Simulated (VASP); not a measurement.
Write the native input for VASP 6.6.1 that does the following.

| Quantity | Value |
| --- | --- |
| Task | single point |
| Functional | PBE |
| Potentials or basis | VASP PAW PBE potentials, release 64 (Si, B) |
| Cutoff | 500 eV |
| k mesh | 4 × 4 × 4 |
| Occupations | gaussian, width 0.1 eV |
| Spin | no spin polarisation |
| Dipole correction | no |
| Further INCAR settings | ALGO = Normal; EDIFF = 1e-06; NBANDS = 18 |

The structure of Si4B lies in POSCAR:

```
Si4B
1.0
    4.5536264031      0.0000000000      0.0000000000
    0.0000000000      4.5536264031      0.0000000000
    0.0000000000      0.0000000000      4.5536264031
Si B
4 1
Direct
    0.5000000000      0.5000000000      0.5000000000
    0.0000000000      0.5000000000      0.5000000000
    0.5000000000      0.0000000000      0.5000000000
    0.5000000000      0.5000000000      0.0000000000
    0.0000000000      0.0000000000      0.0000000000
```

The cell was generated, and may not be a known phase.

One way to write it, as run:

INCAR

```
  PREC = Accurate
  ENCUT = 500
  EDIFF = 1E-6
  ISMEAR = 0
  SIGMA = 0.1
  LREAL = F
  LASPH = T
  NELM = 120
  ALGO = Normal
  ISIF = 2
  LWAVE = F
  LCHARG = F
  GGA = PE
  NBANDS = 18
  GGA_COMPAT = F
```

KPOINTS

```
Automatic mesh
0
Gamma
  4 4 4
```

Potentials or basis: VASP PAW PBE potentials, release 64 (Si, B).

Launch:

```sh
$ cat potpaw_PBE.64/Si/POTCAR potpaw_PBE.64/B/POTCAR > POTCAR
$ mpirun -np 1 vasp_std > vasp.out
```

Results of the run:

| Item | Value |
| --- | --- |
| Pressure | 0.3 GPa |
| Band gap on the k mesh | zero (an odd number of electrons rules out a gap without spin polarisation) |

Caveat: an odd number of electrons without spin polarisation forces a metal; a magnetic or distorted state may lie lower.

It took 13 s on 1 thread of Intel Xeon 8481C (shared host), peak memory 0.2 GiB.
